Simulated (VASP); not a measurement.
Wanted: the native input for a VASP 6.6.1 run.

```yaml
Task: single point
Functional: PBEsol
Potentials_or_basis: VASP PAW PBE potentials, release 64 (Cd)
Cutoff: 520 eV
k_mesh: 14 × 14 × 7
Occupations: fermi-dirac, width 0.05 eV
Spin: no spin polarisation
Dipole_correction: no
Further_INCAR_settings: ALGO = Normal; EDIFF = 1e-07; NBANDS = 19
```

The structure of Cd lies in POSCAR:

```
Cd
1.0
    2.9788725081      0.0000000000      0.0000000000
   -1.4894362540      2.5797792666      0.0000000000
    0.0000000000      0.0000000000      5.5052970000
Cd
2
Direct
    0.3333333333      0.6666666667      0.2500000000
    0.6666666667      0.3333333333      0.7500000000
```

This cell differs from its parent crystal: zz strain of -2 %.

The input as run:

INCAR

```
PREC = Accurate
ENCUT = 520
EDIFF = 1E-7
ISMEAR = -1
SIGMA = 0.05
LREAL = False
LASPH = True
NELM = 100
ALGO = Normal
ISIF = 2
LWAVE = False
LCHARG = False
GGA = PS
NBANDS = 19
```

KPOINTS

```
regular mesh
0
Gamma
  14 14 7
```

Potentials or basis: VASP PAW PBE potentials, release 64 (Cd).

Run with:

```console
$ cat potpaw_PBE.64/Cd/POTCAR > POTCAR
$ mpirun -np 1 vasp_std > vasp.out
```

It gave:

```
Pressure               : -0.3 GPa
Band gap on the k mesh : zero (bands 12 and 13 overlap by 4.00 eV)
```

Caveat: the cell differs from its parent crystal (zz strain of -2 %); the PAW data sets were made with another functional, which shifts forces and pressure a little.

Wall time 27 s on 1 thread of Intel(R) Xeon(R) 6975P-C (Granite Rapids), with other jobs on the host, peak memory 0.2 GiB.
